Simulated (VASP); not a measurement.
Input of a VASP 6.6.1 run:

The input INCAR:

```
ALGO = Normal
DIPOL = 0.5 0.5 0.500
EDIFF = 1E-6
ENCUT = 520
GGA = PE
GGA_COMPAT = False
IDIPOL = 3
ISIF = 2
ISMEAR = 0
LASPH = True
LCHARG = False
LDIPOL = True
LREAL = False
LWAVE = False
NBANDS = 31
NELM = 120
NELMDL = -8
PREC = Accurate
SIGMA = 0.03
```

The input KPOINTS:

```
k-points
0
Gamma
  10 10 1
```

The input POSCAR:

```
C
1.0
    2.5255209497      0.0000000000      0.0000000000
    0.0000000000      2.5255209497      0.0000000000
    0.0000000000      0.0000000000     22.0361585838
C
10
Direct
    0.0000000000      0.0000000000      0.3213117837
    0.0000000000      0.5000000000      0.3569646119
    0.5000000000      0.5000000000      0.3990781071
    0.5000000000      1.0000000000      0.4390639949
    0.0000000000      0.0000000000      0.4798073375
    0.0000000000      0.5000000000      0.5201926343
    0.5000000000      0.5000000000      0.5609360013
    0.5000000000      0.0000000000      0.6009219087
    0.0000000000      0.0000000000      0.6430353926
    0.0000000000      0.5000000000      0.6786882280
```

Potentials or basis: VASP PAW PBE potentials, release 64 (C).

Command:

```bash
$ cat potpaw_PBE.64/C/POTCAR > POTCAR
$ mpirun -np 1 vasp_std > vasp.out
```

(1) What does it give for the largest force?

(2) What does it give for the band gap on the k mesh?

Answers

(1) 0.049 eV/Å.

(2) zero (bands 20 and 21 overlap by 0.43 eV).

Time and hardware: the PBE single point behind this (10 atoms in its input) took 4.8 min of wall time on one MPI rank of Intel Xeon 8481C. The host was shared, so the time is rough.
